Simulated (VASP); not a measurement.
# Ag (Im-3m) in VASP: single point with LDA

Aim: the single point of Ag with LDA.

All numbers are computed with VASP 6.6.1; they aren't measurements. Logs are shortened: lines on timing, memory, paths and dates and some standing lists are left out, and cuts for length are marked.

## (1) The cell of the first run

It takes space group Im-3m (No. 229, cubic). The conventional cell has a = 3.182 Å, b = 3.182 Å, c = 3.182 Å, α = 90.00°, β = 90.00°, γ = 90.00°. Ag (site symmetry m-3m) has 14 Ag at 2.76 to 3.18 Å within 3.6 Å.

This isn't the form of Ag at room conditions, which is fcc.

## (2) Single point, LDA (16.11 Å³/atom)

The input, INCAR:

```
ALGO = Normal
EDIFF = 1E-6
ENCUT = 500
GGA_COMPAT = F
ISIF = 2
ISMEAR = -1
LASPH = T
LCHARG = F
LREAL = F
LWAVE = F
NBANDS = 12
NELM = 120
PREC = Accurate
SIGMA = 0.1
```

The input, KPOINTS:

```
k-points
0
Gamma
  17 17 17
```

The input, POSCAR:

```
Ag
1.0
   -1.5910680314      1.5910680314      1.5910680314
    1.5910680314     -1.5910680314      1.5910680314
    1.5910680314      1.5910680314     -1.5910680314
Ag
1
Direct
    0.0000000000      0.0000000000      0.0000000000
```

Potentials or basis: VASP PAW LDA potentials, release 64 (Ag).

The run is started by

```sh
cat potpaw_LDA.64/Ag/POTCAR > POTCAR
mpirun -np 1 vasp_std > vasp.out
```

OUTCAR:

```text
EDIFF = 1E-6
   ENCUT = 500
   ISIF = 2
   ISMEAR = -1
   LASPH = T
   LREAL = F
   NELM = 120
   PREC = Accurate

 ion  position               nearest neighbor table
   1  0.000  0.000  0.000-

  LATTYP: Found a body centered cubic cell.
 ALAT       =     3.1821360628

  Lattice vectors:

 A1 = (  -1.5910680314,   1.5910680314,   1.5910680314)
 A2 = (   1.5910680314,  -1.5910680314,   1.5910680314)
 A3 = (   1.5910680314,   1.5910680314,  -1.5910680314)

Analysis of symmetry for initial positions (statically):
=====================================================================
 Subroutine PRICEL returns:
 Original cell was already a primitive cell.

 Routine SETGRP: Setting up the symmetry group for a
 body centered cubic supercell.

 Subroutine GETGRP returns: Found 48 space group operations
 (whereof 48 operations were pure point group operations)
 out of a pool of 48 trial point group operations.

The static configuration has the point symmetry O_h .

Analysis of symmetry for dynamics (positions and initial velocities):
=====================================================================
 Subroutine PRICEL returns:
 Original cell was already a primitive cell.

 Routine SETGRP: Setting up the symmetry group for a
 body centered cubic supercell.

 Subroutine GETGRP returns: Found 48 space group operations
 (whereof 48 operations were pure point group operations)
 out of a pool of 48 trial point group operations.

The dynamic configuration has the point symmetry O_h .

 Subroutine INISYM returns: Found 48 space group operations
 (whereof 48 operations are pure point group operations),
 and found     1 'primitive' translations

----------------------------------------------------------------------------------------

                                     Primitive cell

  volume of cell :      16.1111

  direct lattice vectors                    reciprocal lattice vectors
    -1.591068031  1.591068031  1.591068031     0.000000000  0.314254319  0.314254319
     1.591068031 -1.591068031  1.591068031     0.314254319  0.000000000  0.314254319
     1.591068031  1.591068031 -1.591068031     0.314254319  0.314254319  0.000000000

  length of vectors
     2.755810669  2.755810669  2.755810669     0.444422719  0.444422719  0.444422719

  position of ions in fractional coordinates (direct lattice)
     0.000000000  0.000000000  0.000000000

  ion indices of the primitive-cell ions
   primitive index   ion index
                 1           1

----------------------------------------------------------------------------------------
[... 80 lines left out ...]
   PSTRESS=    0.0 pullay stress
   NELECT =      11.0000    total number of electrons
   NUPDOWN=      -1.0000    fix difference up-down
   EMIN   =  10.00;   EMAX   =-10.00  energy-range for DOS
   EFERMI =   0.00;   METHOD = LEGACY
   ISMEAR =    -1;   SIGMA  =   0.10  broadening in eV -4-tet -1-fermi 0-gaus
   EFERMI_NEDOS =   21; number of points for ismear=-14 and -15
   IALGO  =     38    algorithm
   IMIX   =      4    mixing-type and parameters
     AMIX     =   0.40;   BMIX     =  1.00
     AMIX_MAG =   1.60;   BMIX_MAG =  1.00
  volume/ion in A,a.u.               =      16.11       108.72
  Fermi-wavevector in a.u.,A,eV,Ry     =   1.441552  2.724138 28.273888  2.078072
  Thomas-Fermi vector in A             =   2.560171
   LORBIT       =      0    0 simple, 1 ext, 2 COOP (PROOUT), +10 PAW based schemes
   GGA     = CA    functional components
   LHFCALC =     F    Hartree Fock is set to
   AEXX    =    0.0000 exact exchange contribution
   IVDW    =     0    specifies the selected vdW correction
   LEPSILON=     F    determine dielectric tensor
   LRPA    =     F    only Hartree local field effects (RPA)
 non-spin polarized calculation
  energy-cutoff  :      500.00
  volume of cell :       16.11
 maximum number of plane-waves:       420
   NGX =  9   NGY =  9   NGZ =  9

 number of electron      11.0000000 magnetization

 Free energy of the ion-electron system (eV)
  ---------------------------------------------------
  ext. energy  EPLUGINS =         0.00000000
  ---------------------------------------------------
  free energy    TOTEN  =        -3.75107363 eV

  energy without entropy =       -3.74282610  energy(sigma->0) =       -3.74694986

 E-fermi :   8.9726     XC(G=0): -12.9204

 val. band max:        8.9711042873   @ k =  -0.3529   0.4706   0.0588
 cond. band min:       9.0232297450   @ k =  -0.2941   0.4706   0.0588
 fundamental gap:      0.0521254576
 Fermi energy:         8.9725907939

 k-point     1 :       0.0000    0.0000    0.0000
  band No.  band energies     occupation
      1       0.7232      2.00000
      2       3.8530      2.00000
      3       3.8530      2.00000
      4       3.8530      2.00000
      5       5.3484      2.00000
      6       5.3484      2.00000
      7      27.1292      0.00000
      8      27.1292      0.00000
      9      27.1292      0.00000
     10      34.1152      0.00000
     11      34.1153      0.00000
     12      34.2251      0.00000
[... 331 lines left out ...]
 k-point    24 :       0.1765    0.1765    0.0000
  band No.  band energies     occupation
      1       2.7610      2.00000
      2       3.5197      2.00000
      3       3.7682      2.00000
      4       5.0171      2.00000
      5       5.4853      2.00000
      6       6.2743      2.00000
      7      21.1467      0.00000
      8      21.4581      0.00000
      9      25.5496      0.00000
     10      28.8183      0.00000
     11      32.3256      0.00000
     12      34.3310      0.00000

 [... further k-points ...]

------------------------ aborting loop because EDIFF is reached ----------------------------------------

  FORCE on cell =-STRESS in cart. coord.  units (eV):
  Direction    XX          YY          ZZ          XY          YZ          ZX
  --------------------------------------------------------------------------------------
  -------------------------------------------------------------------------------------
  Total        0.0174646      0.0174646      0.0174646      0.0000000      0.0000000      0.0000000
  in kB        1.7367769      1.7367769      1.7367769      0.0000000      0.0000000      0.0000000
  external PRESSURE =       1.7367769 kB  Pullay stress =       0.0000000 kB

 VOLUME and BASIS-vectors are now :
 -----------------------------------------------------------------------------
  energy-cutoff  :      500.00
  volume of cell :       16.11
      direct lattice vectors                 reciprocal lattice vectors
    -1.591068031  1.591068031  1.591068031     0.000000000  0.314254319  0.314254319
     1.591068031 -1.591068031  1.591068031     0.314254319  0.000000000  0.314254319
     1.591068031  1.591068031 -1.591068031     0.314254319  0.314254319  0.000000000

 POSITION                                       TOTAL-FORCE (eV/Angst)
 -----------------------------------------------------------------------------------
      0.00000      0.00000      0.00000        -0.000000     -0.000000     -0.000000
 -----------------------------------------------------------------------------------
    total drift:                                0.000000     -0.000000      0.000000

  FREE ENERGIE OF THE ION-ELECTRON SYSTEM (eV)
  ---------------------------------------------------
  free  energy   TOTEN  =        -3.7510736307 eV

  energy  without entropy=       -3.7428260980  energy(sigma->0) =       -3.74694986
```

OSZICAR:

```text
N       E                     dE             d eps       ncg     rms          rms(c)
DAV:   1     0.501673578249E+02    0.50167E+02   -0.53905E+03  3992   0.811E+02
DAV:   2    -0.328089570259E+01   -0.53448E+02   -0.50970E+02  4616   0.193E+02
DAV:   3    -0.407740183549E+01   -0.79651E+00   -0.79601E+00  4608   0.248E+01
DAV:   4    -0.407967878699E+01   -0.22770E-02   -0.22769E-02  4512   0.140E+00
DAV:   5    -0.407969537467E+01   -0.16588E-04   -0.16588E-04  4580   0.107E-01    0.634E+00
DAV:   6    -0.376931446679E+01    0.31038E+00   -0.12095E+00  4432   0.977E+00    0.391E+00
DAV:   7    -0.375618139843E+01    0.13133E-01   -0.10834E-02  4456   0.951E-01    0.214E+00
DAV:   8    -0.375106139936E+01    0.51200E-02   -0.98495E-04  4576   0.259E-01    0.908E-02
DAV:   9    -0.375107414673E+01   -0.12747E-04   -0.64485E-06  4348   0.192E-02    0.151E-02
DAV:  10    -0.375107363069E+01    0.51604E-06   -0.20081E-06  4496   0.108E-02
   1 F= -.37510736E+01 E0= -.37469499E+01  d E =-.824753E-02
```

Run time: 17 s. Hardware: 1 thread of Intel Xeon 8481C, shared host; peak memory 0.14 GiB.

Results:

| Item | Value |
| --- | --- |
| Free energy | -3.7511 eV |
| Pressure | 0.2 GPa |
| Band gap on the k mesh | zero (an odd number of electrons rules out a gap without spin polarisation) |

Levels at points of the mesh, in eV from the Fermi level:
```
           k point  band 4  band 5  band 6  band 7  band 8  band 9
(0.00, 0.00, 0.00)   -5.12   -3.62   -3.62   18.16   18.16   18.16
```

The gap in the log of VASP goes by the Fermi energy; the results here count the filled bands.